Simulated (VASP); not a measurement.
# NdHf (Fm-3m) in VASP: a series of runs

The runs below take NdHf through single point, with PBE.

Program: VASP 6.6.1. These are calculated values, not measurements. Logs are shortened: lines on timing, memory, paths and dates and some standing lists are left out, and cuts for length are marked.

## (1) The cell of the first run

The structure is cubic, space group Fm-3m (No. 225). The conventional cell has a = 6.191 Å, b = 6.191 Å, c = 6.191 Å, α = 90.00°, β = 90.00°, γ = 90.00°. Nd (site symmetry m-3m) has 6 Hf at 3.10 Å within 4.1 Å. Hf (site symmetry m-3m) has 6 Nd at 3.10 Å within 4.1 Å.

## (2) Single point, PBE

INCAR reads:

```
PREC = Accurate
ENCUT = 520
EDIFF = 1E-6
ISMEAR = 0
SIGMA = 0.2
LREAL = False
LASPH = True
NELM = 100
ALGO = Normal
ISIF = 2
LWAVE = False
LCHARG = True
GGA = PE
LELF = True
LVHAR = True
NBANDS = 19
```

KPOINTS reads:

```
regular mesh
0
Gamma
  6 6 6
```

POSCAR reads:

```
NdHf
1.0
    0.0000000000      3.0956687628      3.0956687628
    3.0956687628      0.0000000000      3.0956687628
    3.0956687628      3.0956687628      0.0000000000
Nd Hf
1 1
Direct
    0.0000000000      0.0000000000      0.0000000000
    0.5000000000      0.5000000000      0.5000000000
```

Potentials or basis: VASP PAW PBE potentials, release 64 (Nd, Hf_pv).

Started as:

```console
> cat potpaw_PBE.64/Nd/POTCAR potpaw_PBE.64/Hf_pv/POTCAR > POTCAR
> mpirun -np 1 vasp_std > vasp.out
```

OUTCAR:

```text
PREC = Accurate
   ENCUT = 520
   EDIFF = 1E-6
   ISMEAR = 0
   LREAL = False
   LASPH = True
   NELM = 100
   ISIF = 2
   GGA = PE

 ion  position               nearest neighbor table
   1  0.000  0.000  0.000-   2 3.10   2 3.10   2 3.10   2 3.10   2 3.10   2 3.10
   2  0.500  0.500  0.500-   1 3.10   1 3.10   1 3.10   1 3.10   1 3.10   1 3.10

  LATTYP: Found a face centered cubic cell.
 ALAT       =     6.1913375256

  Lattice vectors:

 A1 = (   0.0000000000,   3.0956687628,   3.0956687628)
 A2 = (   3.0956687628,   0.0000000000,   3.0956687628)
 A3 = (   3.0956687628,   3.0956687628,   0.0000000000)

Analysis of symmetry for initial positions (statically):
=====================================================================
 Subroutine PRICEL returns:
 Original cell was already a primitive cell.

 Routine SETGRP: Setting up the symmetry group for a
 face centered cubic supercell.

 Subroutine GETGRP returns: Found 48 space group operations
 (whereof 48 operations were pure point group operations)
 out of a pool of 48 trial point group operations.

The static configuration has the point symmetry O_h .

Analysis of symmetry for dynamics (positions and initial velocities):
=====================================================================
 Subroutine PRICEL returns:
 Original cell was already a primitive cell.

 Routine SETGRP: Setting up the symmetry group for a
 face centered cubic supercell.

 Subroutine GETGRP returns: Found 48 space group operations
 (whereof 48 operations were pure point group operations)
 out of a pool of 48 trial point group operations.

The dynamic configuration has the point symmetry O_h .

 Subroutine INISYM returns: Found 48 space group operations
 (whereof 48 operations are pure point group operations),
 and found     1 'primitive' translations

----------------------------------------------------------------------------------------

                                     Primitive cell

  volume of cell :      59.3326

  direct lattice vectors                    reciprocal lattice vectors
     0.000000000  3.095668763  3.095668763    -0.161515988  0.161515988  0.161515988
     3.095668763  0.000000000  3.095668763     0.161515988 -0.161515988  0.161515988
     3.095668763  3.095668763  0.000000000     0.161515988  0.161515988 -0.161515988

  length of vectors
     4.377936749  4.377936749  4.377936749     0.279753898  0.279753898  0.279753898

  position of ions in fractional coordinates (direct lattice)
     0.000000000  0.000000000  0.000000000
     0.500000000  0.500000000  0.500000000

  ion indices of the primitive-cell ions
   primitive index   ion index
                 1           1
                 2           2

----------------------------------------------------------------------------------------

 KPOINTS: regular mesh

Automatic generation of k-mesh.
 Grid dimensions read from file:
 generate k-points for:    6    6    6

 Generating k-lattice:

  Cartesian coordinates                     Fractional coordinates (reciprocal lattice)
    -0.026919331  0.026919331  0.026919331     0.166666667  0.000000000  0.000000000
     0.026919331 -0.026919331  0.026919331     0.000000000  0.166666667  0.000000000
     0.026919331  0.026919331 -0.026919331     0.000000000  0.000000000  0.166666667

  Length of vectors
     0.046625650  0.046625650  0.046625650

  Shift w.r.t. Gamma in fractional coordinates (k-lattice)
     0.000000000  0.000000000  0.000000000

 Subroutine IBZKPT returns following result:
 ===========================================

 Found     16 irreducible k-points:

 Following reciprocal coordinates:
            Coordinates               Weight
  0.000000  0.000000  0.000000      1.000000
  0.166667  0.000000  0.000000      8.000000
  0.333333  0.000000  0.000000      8.000000
  0.500000  0.000000  0.000000      4.000000
  0.166667  0.166667  0.000000      6.000000
  0.333333  0.166667  0.000000     24.000000
[... 8 lines left out ...]
 -0.333333  0.333333  0.166667     24.000000
 -0.333333  0.500000  0.166667     12.000000
   k-points           NKPTS =     16   k-points in BZ     NKDIM =     16   number of bands    NBANDS=     19
   number of dos      NEDOS =    301   number of ions     NIONS =      2
   total plane-waves  NPLWV =  46656
   dimension x,y,z NGX =    36 NGY =   36 NGZ =   36
   dimension x,y,z NGXF=    72 NGYF=   72 NGZF=   72
   ions per type =               1   1
   NGX,Y,Z   is equivalent  to a cutoff of  13.67, 13.67, 13.67 a.u.
   NGXF,Y,Z  is equivalent  to a cutoff of  27.34, 27.34, 27.34 a.u.
 SYSTEM =  unknown system
   PREC   = accura    normal or accurate (medium, high low for compatibility)
   ISTART =      0    job   : 0-new  1-cont  2-samecut
   ICHARG =      2    charge: 1-file 2-atom 10-const
   ISPIN  =      1    spin polarized calculation?
   LNONCOLLINEAR =      F non collinear calculations
   LSORBIT =      F    spin-orbit coupling
   LASPH  =      T    aspherical Exc in radial PAW
   ENCUT  =  520.0 eV  38.22 Ry    6.18 a.u.   8.14  8.14  8.14*2*pi/ulx,y,z
   NELM   =    100;   NELMIN=  2; NELMDL= -5     # of ELM steps
   EDIFF  = 0.1E-05   stopping-criterion for ELM
   LREAL  =      F    real-space projection
   EDIFFG = 0.1E-04   stopping-criterion for IOM
   NSW    =      0    number of steps for IOM
   IBRION =     -1    ionic relax: 0-MD 1-quasi-New 2-CG
   NFREE  =      0    steps in history (QN), initial steepest desc. (CG)
   ISIF   =      2    stress and relaxation
   ISYM   =      2    0-nonsym 1-usesym 2-fastsym
   POTIM  = 0.5000    time-step for ionic-motion
   TEBEG  =    0.0;   TEEND  =   0.0 temperature during run
   PSTRESS=    0.0 pullay stress
   NELECT =      24.0000    total number of electrons
   NUPDOWN=      -1.0000    fix difference up-down
   EMIN   =  10.00;   EMAX   =-10.00  energy-range for DOS
   EFERMI =   0.00;   METHOD = LEGACY
   ISMEAR =     0;   SIGMA  =   0.20  broadening in eV -4-tet -1-fermi 0-gaus
   EFERMI_NEDOS =   21; number of points for ismear=-14 and -15
   IALGO  =     38    algorithm
   IMIX   =      4    mixing-type and parameters
     AMIX     =   0.40;   BMIX     =  1.00
     AMIX_MAG =   1.60;   BMIX_MAG =  1.00
  volume/ion in A,a.u.               =      29.67       200.20
  Fermi-wavevector in a.u.,A,eV,Ry     =   1.210730  2.287949 19.944345  1.465868
  Thomas-Fermi vector in A             =   2.346268
   LORBIT       =      0    0 simple, 1 ext, 2 COOP (PROOUT), +10 PAW based schemes
   GGA     = PE    functional components
   LHFCALC =     F    Hartree Fock is set to
   AEXX    =    0.0000 exact exchange contribution
   IVDW    =     0    specifies the selected vdW correction
   LEPSILON=     F    determine dielectric tensor
   LRPA    =     F    only Hartree local field effects (RPA)
 non-spin polarized calculation
 Gauss-broadening in eV      SIGMA  =   0.20
  energy-cutoff  :      520.00
  volume of cell :       59.33
 maximum number of plane-waves:      1639
 NGX is ok and might be reduce to    36
   NGX = 17   NGY = 17   NGZ = 17

 number of electron      24.0000002 magnetization

 Free energy of the ion-electron system (eV)
  ---------------------------------------------------
  ext. energy  EPLUGINS =         0.00000000
  ---------------------------------------------------
  free energy    TOTEN  =       -12.94034787 eV

  energy without entropy =      -12.58391152  energy(sigma->0) =      -12.76212969

 E-fermi :   4.0327     XC(G=0): -10.2638

 val. band max:        4.0296288978   @ k =  -0.3333   0.3333   0.0000
 cond. band min:       4.0355162402   @ k =   0.3333   0.3333   0.0000
 fundamental gap:      0.0058873424
 Fermi energy:         4.0327173733

 k-point     1 :       0.0000    0.0000    0.0000
  band No.  band energies     occupation
      1     -32.6141      2.00000
      2     -26.8496      2.00000
      3     -26.8496      2.00000
      4     -26.8496      2.00000
      5     -13.8176      2.00000
      6     -13.8176      2.00000
[... 11 lines left out ...]
     18       4.2991      0.05961
     19       4.2991      0.05959

 k-point     2 :       0.1667    0.0000    0.0000
  band No.  band energies     occupation
      1     -32.6136      2.00000
      2     -26.8498      2.00000
      3     -26.8498      2.00000
      4     -26.8479      2.00000
      5     -13.8942      2.00000
      6     -13.8411      2.00000
[... 11 lines left out ...]
     18       4.3026      0.05633
     19       4.3957      0.01026

 k-point     3 :       0.3333    0.0000    0.0000
  band No.  band energies     occupation
      1     -32.6128      2.00000
      2     -26.8502      2.00000
      3     -26.8502      2.00000
      4     -26.8445      2.00000
      5     -14.0416      2.00000
      6     -13.8879      2.00000
[... 11 lines left out ...]
     18       4.6012      0.00006
     19       4.9658      0.00000

 k-point     4 :       0.5000    0.0000    0.0000
  band No.  band energies     occupation
      1     -32.6122      2.00000
      2     -26.8504      2.00000
      3     -26.8504      2.00000
      4     -26.8428      2.00000
      5     -14.1126      2.00000
      6     -13.9109      2.00000
[... 11 lines left out ...]
     18       5.3657      0.00000
     19       5.7343      0.00000

 k-point     5 :       0.1667    0.1667    0.0000
  band No.  band energies     occupation
      1     -32.6126      2.00000
      2     -26.8526      2.00000
      3     -26.8526      2.00000
      4     -26.8455      2.00000
      5     -13.9230      2.00000
      6     -13.8368      2.00000
[... 11 lines left out ...]
     18       4.2933      0.06535
     19       4.4842      0.00141
[... 158 lines left out ...]
      2     -26.8789      2.00000
      3     -26.8620      2.00000
      4     -26.8620      2.00000
      5     -13.9997      2.00000
      6     -13.8882      2.00000
[... 11 lines left out ...]
     18       4.3511      0.02439
     19       5.3157      0.00000

 k-point    14 :       0.5000    0.3333    0.1667
  band No.  band energies     occupation
      1     -32.6056      2.00000
      2     -26.8627      2.00000
      3     -26.8582      2.00000
      4     -26.8489      2.00000
      5     -14.0269      2.00000
      6     -13.9107      2.00000
[... 11 lines left out ...]
     18       4.9765      0.00000
     19       5.3979      0.00000

 k-point    15 :      -0.3333    0.3333    0.1667
  band No.  band energies     occupation
      1     -32.6034      2.00000
      2     -26.8654      2.00000
      3     -26.8643      2.00000
      4     -26.8470      2.00000
      5     -14.0174      2.00000
      6     -13.9378      2.00000
[... 11 lines left out ...]
     18       4.6584      0.00001
     19       5.9304      0.00000

 k-point    16 :      -0.3333    0.5000    0.1667
  band No.  band energies     occupation
      1     -32.5995      2.00000
      2     -26.8746      2.00000
      3     -26.8662      2.00000
      4     -26.8507      2.00000
      5     -13.9738      2.00000
      6     -13.9454      2.00000
[... 11 lines left out ...]
     18       4.5512      0.00025
     19       4.9377      0.00000

------------------------ aborting loop because EDIFF is reached ----------------------------------------

  FORCE on cell =-STRESS in cart. coord.  units (eV):
  Direction    XX          YY          ZZ          XY          YZ          ZX
  --------------------------------------------------------------------------------------
  -------------------------------------------------------------------------------------
  Total       -1.8186107     -1.8186107     -1.8186107      0.0000000     -0.0000000      0.0000000
  in kB      -49.1085226    -49.1085226    -49.1085226      0.0000000     -0.0000000      0.0000000
  external PRESSURE =     -49.1085226 kB  Pullay stress =       0.0000000 kB

 VOLUME and BASIS-vectors are now :
 -----------------------------------------------------------------------------
  energy-cutoff  :      520.00
  volume of cell :       59.33
      direct lattice vectors                 reciprocal lattice vectors
     0.000000000  3.095668763  3.095668763    -0.161515988  0.161515988  0.161515988
     3.095668763  0.000000000  3.095668763     0.161515988 -0.161515988  0.161515988
     3.095668763  3.095668763  0.000000000     0.161515988  0.161515988 -0.161515988

 POSITION                                       TOTAL-FORCE (eV/Angst)
 -----------------------------------------------------------------------------------
      0.00000      0.00000      0.00000        -0.000000      0.000000     -0.000000
      3.09567      3.09567      3.09567         0.000000     -0.000000      0.000000
 -----------------------------------------------------------------------------------
    total drift:                                0.000000      0.000000      0.000000

  FREE ENERGIE OF THE ION-ELECTRON SYSTEM (eV)
  ---------------------------------------------------
  free  energy   TOTEN  =       -12.9403478658 eV

  energy  without entropy=      -12.5839115150  energy(sigma->0) =      -12.76212969
```

It used 190 s of CPU time on 1 thread of AMD EPYC 7R13 Processor (Zen 3), on a shared host.

What came out:

```
Free energy            : -12.9403 eV
Pressure               : -4.9 GPa
Band gap on the k mesh : zero (band 12 reaches 4.18 eV, above the bottom of band 13 at 3.14 eV)
```

Caveat: spin-orbit coupling is left out, which moves the levels of the heavy elements; without U or exact exchange the f levels are misplaced, which can close gaps and shift moments and volumes.

## (3) Single point, PBE

INCAR reads:

```
PREC     = Accurate       # precision mode
ENCUT    = 520            # plane-wave cutoff, eV
EDIFF    = 1E-7           # SCF threshold, eV
ISMEAR   = 0              # smearing method
SIGMA    = 0.2            # smearing width, eV
LREAL    = F              # projectors in reciprocal space
LASPH    = T              # aspherical terms in the spheres
NELM     = 100            # most SCF steps
ALGO     = Normal         # electronic algorithm
ISIF     = 2              # what is computed and relaxed
LWAVE    = F              # write WAVECAR
LCHARG   = F              # write CHGCAR
GGA      = PE             # functional
NBANDS   = 19             # bands
```

KPOINTS reads:

```
Automatic mesh
0
Gamma
  6 6 6
```

POSCAR reads:

```
NdHf
1.0
    0.0000000000      3.0972398709      3.0972398709
    3.0972398709      0.0000000000      3.0972398709
    3.0972398709      3.0972398709      0.0000000000
Nd Hf
1 1
Direct
    0.5000000000      0.5000000000      0.5000000000
    0.0000000000      0.0000000000      0.0000000000
```

Potentials or basis: VASP PAW PBE potentials, release 64 (Nd, Hf_pv).

Started as:

```console
> cat potpaw_PBE.64/Nd/POTCAR potpaw_PBE.64/Hf_pv/POTCAR > POTCAR
> mpirun -np 1 vasp_std > vasp.out
```

It used 480 s of CPU time on 1 thread of AMD EPYC 7R13 Processor (Zen 3), with other jobs on the host.

It converged, with:

| Property | Result |
| --- | --- |
| Free energy | -12.9375 eV |
| Pressure | -5.1 GPa |
| Band gap on the k mesh | zero (band 12 reaches 4.17 eV, above the bottom of band 13 at 3.13 eV) |

Levels at points of the mesh, in eV from the Fermi level:
```tsv
k point	band 10	band 11	band 12	band 13	band 14	band 15
(0.00, 0.00, 0.00)	-0.96	-0.89	-0.89	-0.89	0.14	0.24
(0.50, 0.00, 0.00)	-0.15	-0.15	-0.11	0.07	0.07	0.27
(0.50, 0.50, 0.00)	-0.14	0.14	0.15	0.15	0.17	0.30
```

Caveat: spin-orbit coupling is left out, which moves the levels of the heavy elements; without U or exact exchange the f levels are misplaced, which can close gaps and shift moments and volumes. Spin polarisation is off, so any magnetic state and its effect on volume and gap are missing.
